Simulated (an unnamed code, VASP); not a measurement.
This is a calculation of TaC for VASP 6.6.1.

File INCAR:

```
ALGO = Normal ; EDIFF = 1E-6
ENCUT = 600 ; GGA_COMPAT = False
ISIF = 2 ; ISMEAR = -1
LASPH = True ; LCHARG = False
LREAL = False ; LWAVE = False
NBANDS = 14 ; NELM = 120
PREC = Accurate ; SIGMA = 0.05
```

KPOINTS

```
k-points
0
Gamma
  10 10 10
```

Contents of POSCAR:

```
TaC
1.0
    0.0000000000      2.2080800874      2.2080800874
    2.2080800874      0.0000000000      2.2080800874
    2.2080800874      2.2080800874      0.0000000000
Ta C
1 1
Direct
    0.0000000000      0.0000000000      0.0000000000
    0.5000000000      0.5000000000      0.5000000000
```

Potentials or basis: VASP PAW LDA potentials, release 64 (Ta_pv, C).

Run with:

```console
$ cat potpaw_LDA.64/Ta_pv/POTCAR potpaw_LDA.64/C/POTCAR > POTCAR
$ mpirun -np 1 vasp_std > vasp.out
```

Translate it to the unnamed code. Potentials there: unnamed-code PAW.

As run (the cutoff follows the program's own potentials):

File input.yaml:

```yaml
crystal:
  lattice:
    - [0.0, 2.2080800874, 2.2080800874]
    - [2.2080800874, 0.0, 2.2080800874]
    - [2.2080800874, 2.2080800874, 0.0]
  atoms:
    - { symbol: Ta, position: [0.0, 0.0, 0.0] }
    - { symbol: C, position: [0.5, 0.5, 0.5] }
hamiltonian:
  xc: lda
  pseudopotentials: { kind: paw }
kpoints:
  mp_grid: { grid: [10, 10, 10] }
scf:
  occupations: { method: fermi_dirac, width: 0.05 }
output:
  forces: true
  stress: true
  eigenvalues: true
```

Potentials or basis: unnamed-code PAW.

The run is started by

```bash
$ dft run input.yaml --threads 1 --pin off --max-ram 3584MiB --backend cpu --events-out ev --progress --plain --runs-dir out
```

Both were run:

|  | VASP | unnamed code | unnamed code less VASP |
| --- | --- | --- | --- |
| gap on the k mesh at the Fermi level (eV) | none | none | - |
| pressure (GPa) | 1.1 | -0.7 | -1.75 |

LDA's correlation is that of Perdew and Zunger in VASP and of Perdew and Wang (1992) in the unnamed code. A gap of «none» marks a metal or a gap that the smearing closes. VASP's potentials hold 15 valence electrons a cell and the unnamed code's 17, so a difference there can come from the potentials and not from the codes.

Spin-orbit coupling is off throughout.

Cost of the runs:

- unnamed code: 0.8 s of wall time on 1 thread of an Intel Xeon at 2.3 GHz, started by `dft run input.yaml --threads 1 --pin off --max-ram 3584MiB --backend cpu --events-out ev --progress --plain --runs-dir out`.

Each run was timed once on a host shared with other jobs, which can slow it. A time includes anything else that the run computed. The unnamed code was a development build.
